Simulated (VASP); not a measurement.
Input of a VASP 6.6.1 run:

The input INCAR:

```
ALGO = Normal
EDIFF = 1E-8
ENCUT = 520
IBRION = 8
ISIF = 2
ISMEAR = 0
LASPH = T
LCHARG = F
LEPSILON = T
LREAL = F
LWAVE = F
NELM = 80
NSW = 1
PREC = Accurate
SIGMA = 0.01
```

KPOINTS

```
k-points
0
Gamma
  12 12 6
```

File POSCAR:

```
MgAl2C2
1.0
    3.3294002220      0.0000000000      0.0000000000
   -1.6647001110      2.8833451716      0.0000000000
    0.0000000000      0.0000000000      5.6503779674
Mg Al C
1 2 2
Direct
    0.0000000000      0.0000000000      0.0000000000
    0.3333333333      0.6666666667      0.3491345721
    0.6666666667      0.3333333333      0.6508654279
    0.3333333333      0.6666666667      0.7324661574
    0.6666666667      0.3333333333      0.2675338426
```

Potentials or basis: VASP PAW LDA potentials, release 64 (Mg, Al, C).

The run is started by

```console
$ cat potpaw_LDA.64/Mg/POTCAR potpaw_LDA.64/Al/POTCAR potpaw_LDA.64/C/POTCAR > POTCAR
$ mpirun -np 1 vasp_std > vasp.out
```

(1) Predict the electronic dielectric tensor (diagonal).

(2) Estimate the Born charges (mean of the diagonal).

(3) What does it give for the highest phonon frequency at Γ?

## Answers

(1) 7.37, 7.37, 8.49.

(2) Mg +2.22; Al +2.19; C -3.30 e.

(3) 682 cm⁻¹.

Caveat: the cell stands under pressure or tension, which shifts response properties.

Cost: the LDA phonon run behind this took 62 min on one MPI rank of Intel Xeon 8259CL. The host was shared, so the time is rough.
